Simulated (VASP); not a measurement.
# Sc2Al (Cmcm) in VASP: single point with PBEsol

Aim: the single point of Sc2Al with PBEsol.

Program: VASP 6.6.1. These are calculated values, not measurements. Logs are shortened: lines on timing, memory, paths and dates and some standing lists are left out, and cuts for length are marked.

## 1. The cell of the first run

It takes space group Cmcm (No. 63, orthorhombic). Conventional cell: a = 4.851 Å, b = 8.612 Å, c = 6.085 Å, α = 90.00°, β = 90.00°, γ = 90.00°. Sc (site symmetry 2/m) has 8 Sc at 3.04 to 3.25 Å and 6 Al at 3.20 to 3.25 Å within 4.0 Å. Within 3.7 Å of Sc (site symmetry m2m) lie 5 Al at 2.82 to 3.04 Å and 6 Sc at 3.20 to 3.25 Å. Al (site symmetry m2m) has 11 Sc at 2.82 to 3.25 Å within 3.7 Å.

## 2. Single point, PBEsol (strain +0.0250 x Voigt [0, 1, 0, 0, 0, 0])

INCAR

```
SYSTEM = Sc2Al
ALGO = Fast ; EDIFF = 1E-6
ENCUT = 520 ; GGA = PS
ISIF = 2 ; ISMEAR = 0
LASPH = .TRUE. ; LCHARG = .TRUE.
LELF = .TRUE. ; LREAL = .FALSE.
LVHAR = .TRUE. ; LWAVE = .FALSE.
NBANDS = 34 ; NELM = 80
PREC = Accurate ; SIGMA = 0.15
```

KPOINTS

```
k-points
0
G
  12 12 8
  0 0 0
```

POSCAR

```
Sc2Al
1.0
    4.8508989717      0.0000000000      0.0000000000
   -2.4254494858      4.3060267842      0.0000000000
    0.0000000000      0.0000000000      6.0854513205
Sc Al
4 2
Direct
    0.0000000000      0.0000000000      0.0000000000
    0.0000000000      0.0000000000      0.5000000000
    0.3333333333      0.6666666667      0.7500000000
    0.6666666667      0.3333333333      0.2500000000
    0.3333333333      0.6666666667      0.2500000000
    0.6666666667      0.3333333333      0.7500000000
```

Potentials or basis: VASP PAW PBE potentials, release 64 (Sc_sv, Al).

Command:

```console
cat potpaw_PBE.64/Sc_sv/POTCAR potpaw_PBE.64/Al/POTCAR > POTCAR
mpirun -np 1 vasp_std > vasp.out
```

OUTCAR:

```text
SYSTEM = Sc2Al
   EDIFF = 1E-6
   ENCUT = 520
   GGA = PS
   ISIF = 2
   ISMEAR = 0
   LASPH = .TRUE.
   LREAL = .FALSE.
   NELM = 80
   PREC = Accurate

 ion  position               nearest neighbor table
   1  0.000  0.000  0.000-   2 3.04   2 3.04   4 3.20   5 3.20   6 3.20   3 3.20   4 3.20   6 3.20
                             3 3.20   5 3.20   4 3.25   6 3.25   3 3.25   5 3.25
   2  0.000  0.000  0.500-   1 3.04   1 3.04   4 3.20   5 3.20   6 3.20   3 3.20   4 3.20   6 3.20
                             3 3.20   5 3.20   4 3.25   6 3.25   3 3.25   5 3.25
   3  0.333  0.667  0.750-   6 2.82   6 2.82   6 2.87   5 3.04   5 3.04   1 3.20   2 3.20   2 3.20
                             1 3.20   2 3.25   1 3.25
   4  0.667  0.333  0.250-   5 2.82   5 2.82   5 2.87   6 3.04   6 3.04   1 3.20   2 3.20   1 3.20
                             2 3.20   1 3.25   2 3.25
   5  0.333  0.667  0.250-   4 2.82   4 2.82   4 2.87   3 3.04   3 3.04   1 3.20   2 3.20   2 3.20
                             1 3.20   2 3.25   1 3.25
   6  0.667  0.333  0.750-   3 2.82   3 2.82   3 2.87   4 3.04   4 3.04   1 3.20   2 3.20   1 3.20
                             2 3.20   1 3.25   2 3.25

  LATTYP: Found a base centered orthorhombic cell.
 ALAT       =     4.8508989717
 B/A-ratio  =     1.7753520778
 C/A-ratio  =     1.2544997033

  Lattice vectors:

 A1 = (   2.4254494858,  -4.3060267842,   0.0000000000)
 A2 = (   2.4254494859,   4.3060267842,   0.0000000000)
 A3 = (   0.0000000000,   0.0000000000,   6.0854513205)

Analysis of symmetry for initial positions (statically):
=====================================================================
 Subroutine PRICEL returns:
 Original cell was already a primitive cell.

 Routine SETGRP: Setting up the symmetry group for a
 base centered orthorhombic supercell.

 Subroutine GETGRP returns: Found  8 space group operations
 (whereof  4 operations were pure point group operations)
 out of a pool of  8 trial point group operations.

The static configuration has the point symmetry C_2h.
 The point group associated with its full space group is D_2h.

Analysis of symmetry for dynamics (positions and initial velocities):
=====================================================================
 Subroutine PRICEL returns:
 Original cell was already a primitive cell.

 Routine SETGRP: Setting up the symmetry group for a
 base centered orthorhombic supercell.

 Subroutine GETGRP returns: Found  8 space group operations
 (whereof  4 operations were pure point group operations)
 out of a pool of  8 trial point group operations.

The dynamic configuration has the point symmetry C_2h.
 The point group associated with its full space group is D_2h.

 Subroutine INISYM returns: Found  8 space group operations
 (whereof  4 operations are pure point group operations),
 and found     1 'primitive' translations

----------------------------------------------------------------------------------------

                                     Primitive cell

  volume of cell :     127.1135

  direct lattice vectors                    reciprocal lattice vectors
     4.850898972  0.000000000  0.000000000     0.206147357  0.116116324  0.000000000
    -2.425449486  4.306026784  0.000000000     0.000000000  0.232232647  0.000000000
     0.000000000  0.000000000  6.085451320     0.000000000  0.000000000  0.164326349

  length of vectors
     4.850898972  4.942132321  6.085451320     0.236600366  0.232232647  0.164326349

  position of ions in fractional coordinates (direct lattice)
     0.000000000  0.000000000  0.000000000
     0.000000000  0.000000000  0.500000000
     0.333333333  0.666666667  0.750000000
     0.666666667  0.333333333  0.250000000
     0.333333333  0.666666667  0.250000000
     0.666666667  0.333333333  0.750000000

  ion indices of the primitive-cell ions
   primitive index   ion index
                 1           1
                 2           2
                 3           3
                 4           4
                 5           5
                 6           6

----------------------------------------------------------------------------------------

 KPOINTS: k-points

Automatic generation of k-mesh.
 Grid dimensions read from file:
 generate k-points for:   12   12    8

 Generating k-lattice:

  Cartesian coordinates                     Fractional coordinates (reciprocal lattice)
     0.017178946  0.009676360  0.000000000     0.083333333  0.000000000  0.000000000
     0.000000000  0.019352721  0.000000000     0.000000000  0.083333333  0.000000000
     0.000000000  0.000000000  0.020540794     0.000000000  0.000000000  0.125000000

  Length of vectors
     0.019716697  0.019352721  0.020540794

  Shift w.r.t. Gamma in fractional coordinates (k-lattice)
     0.000000000  0.000000000  0.000000000

 Subroutine IBZKPT returns following result:
 ===========================================

 Found    215 irreducible k-points:

 Following reciprocal coordinates:
            Coordinates               Weight
  0.000000  0.000000  0.000000      1.000000
  0.083333  0.000000  0.000000      4.000000
  0.166667 -0.000000  0.000000      4.000000
  0.250000 -0.000000  0.000000      4.000000
  0.333333  0.000000  0.000000      4.000000
  0.416667  0.000000  0.000000      4.000000
[... 16 lines left out ...]
  0.333333  0.166667  0.000000      4.000000
  0.416667  0.166667  0.000000      4.000000
 [... further k-points ...]
   k-points           NKPTS =    215   k-points in BZ     NKDIM =    215   number of bands    NBANDS=     34
   number of dos      NEDOS =    301   number of ions     NIONS =      6
   total plane-waves  NPLWV =  69120
   dimension x,y,z NGX =    36 NGY =   40 NGZ =   48
   dimension x,y,z NGXF=    72 NGYF=   80 NGZF=   96
   ions per type =               4   2
   NGX,Y,Z   is equivalent  to a cutoff of  12.34, 13.46, 13.11 a.u.
   NGXF,Y,Z  is equivalent  to a cutoff of  24.68, 26.91, 26.23 a.u.
 SYSTEM =  Sc2Al
   PREC   = accura    normal or accurate (medium, high low for compatibility)
   ISTART =      0    job   : 0-new  1-cont  2-samecut
   ICHARG =      2    charge: 1-file 2-atom 10-const
   ISPIN  =      1    spin polarized calculation?
   LNONCOLLINEAR =      F non collinear calculations
   LSORBIT =      F    spin-orbit coupling
   LASPH  =      T    aspherical Exc in radial PAW
   ENCUT  =  520.0 eV  38.22 Ry    6.18 a.u.   9.02  9.19 11.31*2*pi/ulx,y,z
   NELM   =     80;   NELMIN=  2; NELMDL= -5     # of ELM steps
   EDIFF  = 0.1E-05   stopping-criterion for ELM
   LREAL  =      F    real-space projection
   EDIFFG = 0.1E-04   stopping-criterion for IOM
   NSW    =      0    number of steps for IOM
   IBRION =     -1    ionic relax: 0-MD 1-quasi-New 2-CG
   NFREE  =      0    steps in history (QN), initial steepest desc. (CG)
   ISIF   =      2    stress and relaxation
   ISYM   =      2    0-nonsym 1-usesym 2-fastsym
   POTIM  = 0.5000    time-step for ionic-motion
   TEBEG  =    0.0;   TEEND  =   0.0 temperature during run
   PSTRESS=    0.0 pullay stress
   NELECT =      50.0000    total number of electrons
   NUPDOWN=      -1.0000    fix difference up-down
   EMIN   =  10.00;   EMAX   =-10.00  energy-range for DOS
   EFERMI =   0.00;   METHOD = LEGACY
   ISMEAR =     0;   SIGMA  =   0.15  broadening in eV -4-tet -1-fermi 0-gaus
   EFERMI_NEDOS =   21; number of points for ismear=-14 and -15
   IALGO  =     68    algorithm
   IMIX   =      4    mixing-type and parameters
     AMIX     =   0.40;   BMIX     =  1.00
     AMIX_MAG =   1.60;   BMIX_MAG =  1.00
  volume/ion in A,a.u.               =      21.19       142.97
  Fermi-wavevector in a.u.,A,eV,Ry     =   1.199502  2.266730 19.576126  1.438805
  Thomas-Fermi vector in A             =   2.335363
   LORBIT       =      0    0 simple, 1 ext, 2 COOP (PROOUT), +10 PAW based schemes
   GGA     = PS    functional components
   LHFCALC =     F    Hartree Fock is set to
   AEXX    =    0.0000 exact exchange contribution
   IVDW    =     0    specifies the selected vdW correction
   LEPSILON=     F    determine dielectric tensor
   LRPA    =     F    only Hartree local field effects (RPA)
 non-spin polarized calculation
 RMM-DIIS sequential band-by-band and
 Gauss-broadening in eV      SIGMA  =   0.15
  energy-cutoff  :      520.00
  volume of cell :      127.11
 maximum number of plane-waves:      3459
   NGX = 19   NGY = 19   NGZ = 23

 number of electron      50.0000008 magnetization

 Free energy of the ion-electron system (eV)
  ---------------------------------------------------
  ext. energy  EPLUGINS =         0.00000000
  ---------------------------------------------------
  free energy    TOTEN  =       -36.72577895 eV

  energy without entropy =      -36.63901084  energy(sigma->0) =      -36.68239489

 E-fermi :   4.7570     XC(G=0): -10.2063

 val. band max:        4.7554323354   @ k =   0.2500   0.2500   0.0000
 cond. band min:       4.7570970922   @ k =   0.1667   0.0833   0.0000
 fundamental gap:      0.0016647568
 Fermi energy:         4.7569575062

 k-point     1 :       0.0000    0.0000    0.0000
  band No.  band energies     occupation
      1     -44.5047      2.00000
      2     -44.4404      2.00000
      3     -44.4265      2.00000
      4     -44.4112      2.00000
      5     -23.3867      2.00000
      6     -23.3354      2.00000
[... 26 lines left out ...]
     33       7.6843      0.00000
     34       8.1907      0.00000

 k-point     2 :       0.0833    0.0000    0.0000
  band No.  band energies     occupation
      1     -44.5038      2.00000
      2     -44.4404      2.00000
      3     -44.4265      2.00000
      4     -44.4120      2.00000
      5     -23.3918      2.00000
      6     -23.3349      2.00000
[... 26 lines left out ...]
     33       8.2184      0.00000
     34       8.5886      0.00000
[... 775 lines left out ...]
     33       6.8861      0.00000
     34       7.0852      0.00000

 k-point    24 :       0.4167    0.1667    0.0000
  band No.  band energies     occupation
      1     -44.4880      2.00000
      2     -44.4403      2.00000
      3     -44.4279      2.00000
      4     -44.4263      2.00000
      5     -23.4449      2.00000
      6     -23.3495      2.00000
[... 26 lines left out ...]
     33       6.8573      0.00000
     34       7.1534      0.00000

 [... further k-points ...]

------------------------ aborting loop because EDIFF is reached ----------------------------------------

  FORCE on cell =-STRESS in cart. coord.  units (eV):
  Direction    XX          YY          ZZ          XY          YZ          ZX
  --------------------------------------------------------------------------------------
  -------------------------------------------------------------------------------------
  Total       -0.8565746     -2.8129927     -0.3834395     -0.0000000     -0.0000000      0.0000000
  in kB      -10.7965251    -35.4558116     -4.8329879     -0.0000000     -0.0000000      0.0000000
  external PRESSURE =     -17.0284415 kB  Pullay stress =       0.0000000 kB

 VOLUME and BASIS-vectors are now :
 -----------------------------------------------------------------------------
  energy-cutoff  :      520.00
  volume of cell :      127.11
      direct lattice vectors                 reciprocal lattice vectors
     4.850898972  0.000000000  0.000000000     0.206147357  0.116116324  0.000000000
    -2.425449486  4.306026784  0.000000000     0.000000000  0.232232647  0.000000000
     0.000000000  0.000000000  6.085451320     0.000000000  0.000000000  0.164326349

 POSITION                                       TOTAL-FORCE (eV/Angst)
 -----------------------------------------------------------------------------------
      0.00000      0.00000      0.00000        -0.000000      0.000000      0.000000
      0.00000      0.00000      3.04273         0.000000      0.000000      0.000000
     -0.00000      2.87068      4.56409         0.000000      0.051851      0.000000
      2.42545      1.43534      1.52136        -0.000000     -0.051851     -0.000000
     -0.00000      2.87068      1.52136         0.000000      0.130584      0.000000
      2.42545      1.43534      4.56409        -0.000000     -0.130584      0.000000
 -----------------------------------------------------------------------------------
    total drift:                               -0.000000      0.000000     -0.000000

  FREE ENERGIE OF THE ION-ELECTRON SYSTEM (eV)
  ---------------------------------------------------
  free  energy   TOTEN  =       -36.7257789466 eV

  energy  without entropy=      -36.6390108402  energy(sigma->0) =      -36.68239489
```

Wall time 34 min (1 thread of Intel Xeon 8259CL, shared host); peak memory 0.78 GiB.

Results:

```
Free energy            : -36.7258 eV
Pressure               : -1.7 GPa
Largest force          : 0.131 eV/Å
Band gap on the k mesh : zero (bands 25 and 26 overlap by 0.72 eV)
```

Forces in eV/Å, atoms in the order of the input:
```
Sc   0.000  0.000  0.000
Sc   0.000  0.000  0.000
Sc   0.000  0.052  0.000
Sc   0.000 -0.052  0.000
Al   0.000  0.131  0.000
Al   0.000 -0.131  0.000
```

Stress tensor (GPa, compression positive):
```
-1.08  0.00  0.00
 0.00 -3.55  0.00
 0.00  0.00 -0.48
```

Caveat: the cell differs from its parent crystal (strain +0.0250 x Voigt [0, 1, 0, 0, 0, 0]); the PAW data sets were made with another functional, which shifts forces and pressure a little.
